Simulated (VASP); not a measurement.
## Si: single point with HSE06

Crystal: Si.

```xyz
4
Lattice="3.8321 0.0000 0.0000 -1.9161 3.3187 0.0000 0.0000 0.0000 6.2778" Properties=species:S:1:pos:R:3 pbc="T T T"
Si    0.0000    2.2125   -0.0003
Si    1.9161    1.1062    3.1386
Si    0.0000    2.2125    2.3545
Si    1.9161    1.1062    5.4934
```

This cell differs from its parent crystal: uniaxial z strain -1.0%.

```yaml
Program: VASP 6.6.1
Task: single point
Functional: HSE06
Potentials_or_basis: VASP PAW PBE potentials, release 64 (Si)
Cutoff: 520 eV
k_mesh: 6 × 6 × 4
Occupations: gaussian, width 0.01 eV
Spin: no spin polarisation
```

```
Pressure               : 0.5 GPa
Largest force          : 0.021 eV/Å
Band gap on the k mesh : 0.93 eV (least direct gap 1.63 eV)
```

Forces on the atoms (eV/Å):
```
Si   0.000  0.000 -0.021
Si   0.000  0.000 -0.021
Si   0.000  0.000  0.021
Si   0.000  0.000  0.021
```

Stress tensor (GPa, compression positive):
```
-0.03  0.00  0.00
 0.00 -0.03  0.00
 0.00  0.00  1.49
```

Levels at points of the mesh, in eV from the valence-band top:
| k point | band 5 | band 6 | band 7 | band 8 | band 9 | band 10 | band 11 | band 12 |
| --- | --- | --- | --- | --- | --- | --- | --- | --- |
| (0.00, 0.00, 0.00) | -1.72 | -0.30 | 0.00 | 0.00 | 1.63 | 2.68 | 2.68 | 3.28 |
| (0.50, 0.00, 0.00) | -5.13 | -3.41 | -3.21 | -1.57 | 0.93 | 3.11 | 3.71 | 3.88 |
| (0.00, 0.00, 0.50) | -1.04 | -1.04 | -1.04 | -1.04 | 2.48 | 2.48 | 3.74 | 3.74 |
| (0.50, 0.00, 0.50) | -2.68 | -2.68 | -2.62 | -2.62 | 1.55 | 1.55 | 2.33 | 2.33 |

Run time: 2 h on 1 thread of Oxide Virtual Turin-like Processor, with other jobs on the host, peak memory 0.29 GiB.

Caveat: the cell differs from its parent crystal (uniaxial z strain -1.0%); the PAW data sets were made with another functional, which shifts forces and pressure a little. A k mesh can miss the band edges.
